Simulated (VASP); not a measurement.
# YBe (Fm-3m) in VASP: notebook

YBe is run at these levels: PBE; tasks: single point, relaxation of cell and atoms.

All numbers are computed with VASP 6.6.1; they aren't measurements. Logs are shortened: lines on timing, memory, paths and dates and some standing lists are left out, and cuts for length are marked.

### 1 The cell of the first run

The structure is cubic, space group Fm-3m (No. 225). Conventional cell: a = 5.688 Å, b = 5.688 Å, c = 5.688 Å, α = 90.00°, β = 90.00°, γ = 90.00°. Within 3.7 Å of Y (site symmetry m-3m) lie 6 Be at 2.84 Å. Be (site symmetry m-3m) has 6 Y at 2.84 Å within 3.7 Å.

### 2 Single point, PBE

Contents of INCAR:

```
PREC = Accurate
ENCUT = 520
EDIFF = 1E-6
ISMEAR = 0
SIGMA = 0.1
LREAL = F
LASPH = T
NELM = 100
ALGO = Normal
ISIF = 2
LWAVE = F
LCHARG = F
GGA = PE
NBANDS = 14
```

Contents of KPOINTS:

```
Automatic mesh
0
Gamma
  16 16 16
```

Contents of POSCAR:

```
YBe
1.0
    0.0000000000      2.8442100692      2.8442100692
    2.8442100692      0.0000000000      2.8442100692
    2.8442100692      2.8442100692      0.0000000000
Y Be
1 1
Direct
    0.0000000000      0.0000000000      0.0000000000
    0.5000000000      0.5000000000      0.5000000000
```

Potentials or basis: VASP PAW PBE potentials, release 64 (Y_sv, Be).

Launch:

```console
$ cat potpaw_PBE.64/Y_sv/POTCAR potpaw_PBE.64/Be/POTCAR > POTCAR
$ mpirun -np 1 vasp_std > vasp.out
```

OUTCAR:

```text
PREC = Accurate
   ENCUT = 520
   EDIFF = 1E-6
   ISMEAR = 0
   LREAL = F
   LASPH = T
   NELM = 100
   ISIF = 2
   GGA = PE

 ion  position               nearest neighbor table
   1  0.000  0.000  0.000-   2 2.84   2 2.84   2 2.84   2 2.84   2 2.84   2 2.84
   2  0.500  0.500  0.500-   1 2.84   1 2.84   1 2.84   1 2.84   1 2.84   1 2.84

  LATTYP: Found a face centered cubic cell.
 ALAT       =     5.6884201384

  Lattice vectors:

 A1 = (   0.0000000000,   2.8442100692,   2.8442100692)
 A2 = (   2.8442100692,   0.0000000000,   2.8442100692)
 A3 = (   2.8442100692,   2.8442100692,   0.0000000000)

Analysis of symmetry for initial positions (statically):
=====================================================================
 Subroutine PRICEL returns:
 Original cell was already a primitive cell.

 Routine SETGRP: Setting up the symmetry group for a
 face centered cubic supercell.

 Subroutine GETGRP returns: Found 48 space group operations
 (whereof 48 operations were pure point group operations)
 out of a pool of 48 trial point group operations.

The static configuration has the point symmetry O_h .

Analysis of symmetry for dynamics (positions and initial velocities):
=====================================================================
 Subroutine PRICEL returns:
 Original cell was already a primitive cell.

 Routine SETGRP: Setting up the symmetry group for a
 face centered cubic supercell.

 Subroutine GETGRP returns: Found 48 space group operations
 (whereof 48 operations were pure point group operations)
 out of a pool of 48 trial point group operations.

The dynamic configuration has the point symmetry O_h .

 Subroutine INISYM returns: Found 48 space group operations
 (whereof 48 operations are pure point group operations),
 and found     1 'primitive' translations

----------------------------------------------------------------------------------------

                                     Primitive cell

  volume of cell :      46.0167

  direct lattice vectors                    reciprocal lattice vectors
     0.000000000  2.844210069  2.844210069    -0.175795735  0.175795735  0.175795735
     2.844210069  0.000000000  2.844210069     0.175795735 -0.175795735  0.175795735
     2.844210069  2.844210069  0.000000000     0.175795735  0.175795735 -0.175795735

  length of vectors
     4.022320454  4.022320454  4.022320454     0.304487145  0.304487145  0.304487145

  position of ions in fractional coordinates (direct lattice)
     0.000000000  0.000000000  0.000000000
     0.500000000  0.500000000  0.500000000

  ion indices of the primitive-cell ions
   primitive index   ion index
                 1           1
                 2           2

----------------------------------------------------------------------------------------

 KPOINTS: Automatic mesh

Automatic generation of k-mesh.
 Grid dimensions read from file:
 generate k-points for:   16   16   16

 Generating k-lattice:

  Cartesian coordinates                     Fractional coordinates (reciprocal lattice)
    -0.010987233  0.010987233  0.010987233     0.062500000  0.000000000  0.000000000
     0.010987233 -0.010987233  0.010987233     0.000000000  0.062500000  0.000000000
     0.010987233  0.010987233 -0.010987233     0.000000000  0.000000000  0.062500000

  Length of vectors
     0.019030447  0.019030447  0.019030447

  Shift w.r.t. Gamma in fractional coordinates (k-lattice)
     0.000000000  0.000000000  0.000000000

 Subroutine IBZKPT returns following result:
 ===========================================

 Found    145 irreducible k-points:

 Following reciprocal coordinates:
            Coordinates               Weight
  0.000000  0.000000  0.000000      1.000000
  0.062500  0.000000  0.000000      8.000000
  0.125000  0.000000  0.000000      8.000000
  0.187500  0.000000  0.000000      8.000000
  0.250000  0.000000  0.000000      8.000000
  0.312500  0.000000  0.000000      8.000000
[... 16 lines left out ...]
 -0.125000  0.062500  0.000000     24.000000
 -0.062500  0.062500  0.000000     12.000000
 [... further k-points ...]
   k-points           NKPTS =    145   k-points in BZ     NKDIM =    145   number of bands    NBANDS=     14
   number of dos      NEDOS =    301   number of ions     NIONS =      2
   total plane-waves  NPLWV =  27000
   dimension x,y,z NGX =    30 NGY =   30 NGZ =   30
   dimension x,y,z NGXF=    60 NGYF=   60 NGZF=   60
   ions per type =               1   1
   NGX,Y,Z   is equivalent  to a cutoff of  12.40, 12.40, 12.40 a.u.
   NGXF,Y,Z  is equivalent  to a cutoff of  24.80, 24.80, 24.80 a.u.
 SYSTEM =  unknown system
   PREC   = accura    normal or accurate (medium, high low for compatibility)
   ISTART =      0    job   : 0-new  1-cont  2-samecut
   ICHARG =      2    charge: 1-file 2-atom 10-const
   ISPIN  =      1    spin polarized calculation?
   LNONCOLLINEAR =      F non collinear calculations
   LSORBIT =      F    spin-orbit coupling
   LASPH  =      T    aspherical Exc in radial PAW
   ENCUT  =  520.0 eV  38.22 Ry    6.18 a.u.   7.48  7.48  7.48*2*pi/ulx,y,z
   NELM   =    100;   NELMIN=  2; NELMDL= -5     # of ELM steps
   EDIFF  = 0.1E-05   stopping-criterion for ELM
   LREAL  =      F    real-space projection
   EDIFFG = 0.1E-04   stopping-criterion for IOM
   NSW    =      0    number of steps for IOM
   IBRION =     -1    ionic relax: 0-MD 1-quasi-New 2-CG
   NFREE  =      0    steps in history (QN), initial steepest desc. (CG)
   ISIF   =      2    stress and relaxation
   ISYM   =      2    0-nonsym 1-usesym 2-fastsym
   POTIM  = 0.5000    time-step for ionic-motion
   TEBEG  =    0.0;   TEEND  =   0.0 temperature during run
   PSTRESS=    0.0 pullay stress
   NELECT =      13.0000    total number of electrons
   NUPDOWN=      -1.0000    fix difference up-down
   EMIN   =  10.00;   EMAX   =-10.00  energy-range for DOS
   EFERMI =   0.00;   METHOD = LEGACY
   ISMEAR =     0;   SIGMA  =   0.10  broadening in eV -4-tet -1-fermi 0-gaus
   EFERMI_NEDOS =   21; number of points for ismear=-14 and -15
   IALGO  =     38    algorithm
   IMIX   =      4    mixing-type and parameters
     AMIX     =   0.40;   BMIX     =  1.00
     AMIX_MAG =   1.60;   BMIX_MAG =  1.00
  volume/ion in A,a.u.               =      23.01       155.27
  Fermi-wavevector in a.u.,A,eV,Ry     =   1.074198  2.029940 15.699777  1.153901
  Thomas-Fermi vector in A             =   2.210019
   LORBIT       =      0    0 simple, 1 ext, 2 COOP (PROOUT), +10 PAW based schemes
   GGA     = PE    functional components
   LHFCALC =     F    Hartree Fock is set to
   AEXX    =    0.0000 exact exchange contribution
   IVDW    =     0    specifies the selected vdW correction
   LEPSILON=     F    determine dielectric tensor
   LRPA    =     F    only Hartree local field effects (RPA)
 non-spin polarized calculation
 Gauss-broadening in eV      SIGMA  =   0.10
  energy-cutoff  :      520.00
  volume of cell :       46.02
 maximum number of plane-waves:      1259
 NGX is ok and might be reduce to    30

 number of electron      13.0000001 magnetization

 Free energy of the ion-electron system (eV)
  ---------------------------------------------------
  ext. energy  EPLUGINS =         0.00000000
  ---------------------------------------------------
  free energy    TOTEN  =        -9.27966295 eV

  energy without entropy =       -9.26770991  energy(sigma->0) =       -9.27368643

 E-fermi :   2.5841     XC(G=0):  -9.3024

 val. band max:        2.5738559611   @ k =  -0.2500   0.1875   0.0000
 cond. band min:       2.5921619211   @ k =   0.3125   0.1250   0.0625
 fundamental gap:      0.0183059599
 Fermi energy:         2.5840653172

 k-point     1 :       0.0000    0.0000    0.0000
  band No.  band energies     occupation
      1     -39.7455      2.00000
      2     -19.6398      2.00000
      3     -19.6398      2.00000
      4     -19.6398      2.00000
      5      -3.0279      2.00000
      6       4.4739      0.00000
      7       4.4739      0.00000
      8       4.4739      0.00000
      9       5.5040      0.00000
     10       5.5040      0.00000
     11       6.5010      0.00000
     12       6.5010      0.00000
     13       6.5010      0.00000
     14      10.9350      0.00000

 k-point     2 :       0.0625    0.0000    0.0000
  band No.  band energies     occupation
      1     -39.7449      2.00000
      2     -19.6476      2.00000
      3     -19.6408      2.00000
      4     -19.6408      2.00000
      5      -2.9643      2.00000
      6       4.2903      0.00000
      7       4.4692      0.00000
      8       4.4692      0.00000
      9       5.2131      0.00000
     10       5.2131      0.00000
     11       6.5557      0.00000
     12       6.9249      0.00000
     13       6.9249      0.00000
     14      11.0908      0.00000

 k-point     3 :       0.1250    0.0000    0.0000
  band No.  band energies     occupation
      1     -39.7433      2.00000
      2     -19.6694      2.00000
      3     -19.6434      2.00000
      4     -19.6434      2.00000
      5      -2.7768      2.00000
      6       3.8382      0.00000
      7       4.2828      0.00000
      8       4.2828      0.00000
      9       5.0092      0.00000
     10       5.0092      0.00000
     11       6.6550      0.00000
     12       7.6942      0.00000
     13       7.6942      0.00000
     14      11.5055      0.00000
[... 324 lines left out ...]
 k-point    23 :      -0.1250    0.0625    0.0000
  band No.  band energies     occupation
      1     -39.7422      2.00000
      2     -19.6822      2.00000
      3     -19.6510      2.00000
      4     -19.6428      2.00000
      5      -2.6340      2.00000
      6       3.6427      0.00000
      7       3.9530      0.00000
      8       4.1176      0.00000
      9       4.7689      0.00000
     10       5.3709      0.00000
     11       6.8701      0.00000
     12       7.5969      0.00000
     13       8.4606      0.00000
     14      11.7822      0.00000

 k-point    24 :      -0.0625    0.0625    0.0000
  band No.  band energies     occupation
      1     -39.7440      2.00000
      2     -19.6582      2.00000
      3     -19.6454      2.00000
      4     -19.6408      2.00000
      5      -2.8596      2.00000
      6       4.1007      0.00000
      7       4.2499      0.00000
      8       4.5686      0.00000
      9       4.6625      0.00000
     10       5.3119      0.00000
     11       6.7691      0.00000
     12       6.9917      0.00000
     13       7.6226      0.00000
     14      11.3348      0.00000

 [... further k-points ...]

------------------------ aborting loop because EDIFF is reached ----------------------------------------

  FORCE on cell =-STRESS in cart. coord.  units (eV):
  Direction    XX          YY          ZZ          XY          YZ          ZX
  --------------------------------------------------------------------------------------
  -------------------------------------------------------------------------------------
  Total       -0.0143943     -0.0143943     -0.0143943      0.0000000     -0.0000000      0.0000000
  in kB       -0.5011728     -0.5011728     -0.5011728      0.0000000     -0.0000000      0.0000000
  external PRESSURE =      -0.5011728 kB  Pullay stress =       0.0000000 kB

 VOLUME and BASIS-vectors are now :
 -----------------------------------------------------------------------------
  energy-cutoff  :      520.00
  volume of cell :       46.02
      direct lattice vectors                 reciprocal lattice vectors
     0.000000000  2.844210069  2.844210069    -0.175795735  0.175795735  0.175795735
     2.844210069  0.000000000  2.844210069     0.175795735 -0.175795735  0.175795735
     2.844210069  2.844210069  0.000000000     0.175795735  0.175795735 -0.175795735

 POSITION                                       TOTAL-FORCE (eV/Angst)
 -----------------------------------------------------------------------------------
      0.00000      0.00000      0.00000         0.000000     -0.000000      0.000000
      2.84421      2.84421      2.84421        -0.000000      0.000000     -0.000000
 -----------------------------------------------------------------------------------
    total drift:                               -0.000000      0.000000      0.000000

  FREE ENERGIE OF THE ION-ELECTRON SYSTEM (eV)
  ---------------------------------------------------
  free  energy   TOTEN  =        -9.2796629545 eV

  energy  without entropy=       -9.2677099095  energy(sigma->0) =       -9.27368643
```

It took 35 s on 1 thread of AMD EPYC 9R45 (Zen 5), shared host; peak memory 0.23 GiB.

What came out:

```yaml
Free_energy: -9.2797 eV
Pressure: -0.1 GPa
Band_gap_on_the_k_mesh: zero (an odd number of electrons rules out a gap without spin polarisation)
```

### 3 Relaxation of cell and atoms, PBE

This run uses another cell than the first one, of 22.82 Å³/atom.

Contents of INCAR:

```
SYSTEM = YBe
ALGO = Fast ; EDIFF = 1E-6
EDIFFG = -0.01 ; ENCUT = 600
GGA = PE ; IBRION = 2
ISIF = 3 ; ISMEAR = 0
LASPH = .True. ; LCHARG = .False.
LREAL = .False. ; LWAVE = .False.
NELM = 100 ; NSW = 100
PREC = Accurate ; SIGMA = 0.1
```

Contents of KPOINTS:

```
k-points
0
Gamma
  16 16 16
  0 0 0
```

Contents of POSCAR:

```
YBe
1.0
    0.0000000000      2.8363428330      2.8363428330
    2.8363428330      0.0000000000      2.8363428330
    2.8363428330      2.8363428330      0.0000000000
Y Be
1 1
Direct
    0.0000000000      0.0000000000      0.0000000000
    0.5000000000      0.5000000000      0.5000000000
```

Potentials or basis: VASP PAW PBE potentials, release 64 (Y_sv, Be).

Launch:

```console
$ cat potpaw_PBE.64/Y_sv/POTCAR potpaw_PBE.64/Be/POTCAR > POTCAR
$ mpirun -np 1 vasp_std > vasp.out
```

It took 98 s on 1 thread of AMD EPYC 9R45 (Zen 5), shared host; peak memory 0.26 GiB.

Results (log left out):

| Property | Result |
| --- | --- |
| Free energy | -9.2797 eV |
| Relaxed volume | 23.02 Å³/atom |
| Relaxed cell | a = 4.023 Å, b = 4.023 Å, c = 4.023 Å, α = 60.00°, β = 60.00°, γ = 60.00° |
| Space group after relaxing (to 0.1 Å) | Fm-3m (No. 225) |
| Energy gained by relaxing | 0.2 meV/atom |
| Ionic steps | 2 |
| Pressure after relaxing | 0.0 GPa |
| Band gap on the k mesh | zero (an odd number of electrons rules out a gap without spin polarisation) |

The path:
| step | energy change (eV) | largest force (eV/Å) | pressure (GPa) | volume (Å³) |
| --- | --- | --- | --- | --- |
| 1 | 0.0000 | 0.0000 | 0.42 | 45.64 |
| 2 | -0.0004 | 0.0000 | 0.00 | 46.04 |

Final structure:
```
Y Be
1.0
     0.00000    2.84459    2.84459
     2.84459    0.00000    2.84459
     2.84459    2.84459    0.00000
Y Be
1 1
Direct
  0.00000 0.00000 0.00000
  0.50000 0.50000 0.50000
```

Levels at points of the mesh, in eV from the Fermi level:
```csv
k point,band 4,band 5,band 6,band 7,band 8,band 9,band 10
"(0.00, 0.00, 0.00)",-22.23,-5.61,1.89,1.89,1.89,2.92,2.95
"(0.50, 0.00, 0.00)",-22.25,-2.64,-2.20,0.08,0.08,4.20,4.20
"(0.50, 0.50, 0.00)",-22.30,-3.16,-0.65,-0.02,2.21,2.21,3.95
```
